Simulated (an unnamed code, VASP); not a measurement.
## BeSe4 in VASP and in the unnamed code

File INCAR:

```
  PREC = Accurate
  ENCUT = 600
  EDIFF = 1E-6
  ISMEAR = 0
  SIGMA = 0.1
  LREAL = False
  LASPH = True
  NELM = 60
  ALGO = Normal
  ISIF = 3
  LWAVE = False
  LCHARG = False
  GGA = PE
  IBRION = 2
  NSW = 90
  EDIFFG = -0.04
```

Contents of KPOINTS:

```
regular mesh
0
Gamma
  4 4 4
```

Contents of POSCAR:

```
BeSe4
1.0
    4.9429942700      0.0000000000      0.0000000000
    0.0000000000      4.9429942700      0.0000000000
    0.0000000000      0.0000000000      6.0142999200
Be Se
1 4
Direct
    0.5000000000      0.5000000000      0.5000000000
    0.0000000000      0.0000000000      0.5000000000
    0.0000000000      0.5000000000      0.0000000000
    0.5000000000      0.0000000000      0.0000000000
    0.5000000000      0.5000000000      0.0000000000
```

Input for the unnamed code:

```yaml
crystal:
  lattice:
    - [4.94299427, 0.0, 0.0]
    - [0.0, 4.94299427, 0.0]
    - [0.0, 0.0, 6.01429992]
  atoms:
    - { symbol: Be, position: [0.5, 0.5, 0.5] }
    - { symbol: Se, position: [0.0, 0.0, 0.5] }
    - { symbol: Se, position: [0.0, 0.5, 0.0] }
    - { symbol: Se, position: [0.5, 0.0, 0.0] }
    - { symbol: Se, position: [0.5, 0.5, 0.0] }
basis:
  ecutwfc: 420
kpoints:
  mp_grid: { grid: [4, 4, 4] }
hamiltonian:
  xc: pbe
scf:
  occupations: { method: gaussian, width: 0.1 }
  lower_state_search: "off"
output:
  forces: true
  stress: true
  eigenvalues: true
relax:
  adjacent_minimum: "off"
  f_tol: 0.04
  max_steps: 70
  cell: { stress_tol: 0.4 }
```

Alike in both runs: task relaxation of cell and atoms; functional PBE; k mesh 4 × 4 × 4; occupations gaussian, width 0.1 eV; no spin polarisation.

|  | VASP | unnamed code |
| --- | --- | --- |
| version | VASP 6.6.1 | unnamed code |
| potentials or method | VASP PAW PBE potentials, release 64 (Be, Se), cutoff 600 eV | scalar-relativistic, plane waves, PAW |
| valence electrons in the cell | 26 | 66 |

```tsv
	VASP	unnamed code	unnamed code less VASP
gap on the k mesh at the Fermi level, each at its own relaxed structure (eV)	none	none	-
relaxed volume (Å³/atom)	22.74	22.79	+0.050
relaxed cell length with the largest relative difference (Å)	5.215	5.225	+0.0098
```

A gap of «none» marks a metal or a gap that the smearing closes. VASP's potentials hold 26 valence electrons a cell and the unnamed code's 66, so a difference there can come from the potentials and not from the codes.

Noted on VASP's run: the volume moved by over 15 %; too few bands were computed for a metal, which touches its energy and stress.

Cost of the runs:

|  | VASP | unnamed code |
| --- | --- | --- |
| wall time | not given | 122 s |
| run on | 1 core | 1 thread |
| processor | Intel Xeon 6975P-C (Granite Rapids) | Arm Neoverse N1 |
| launch command | `mpirun -np 1 vasp_std > vasp.out` | `dft run input.yaml --threads 1 --pin off --max-ram 2560MiB --backend cpu --events-out ev --progress --plain --runs-dir out` |

Each run was timed once on a host shared with other jobs, which can slow it. The unnamed code's time covers its whole relaxation, of 10 steps. The unnamed code was a development build. These times show the scale of the cost.
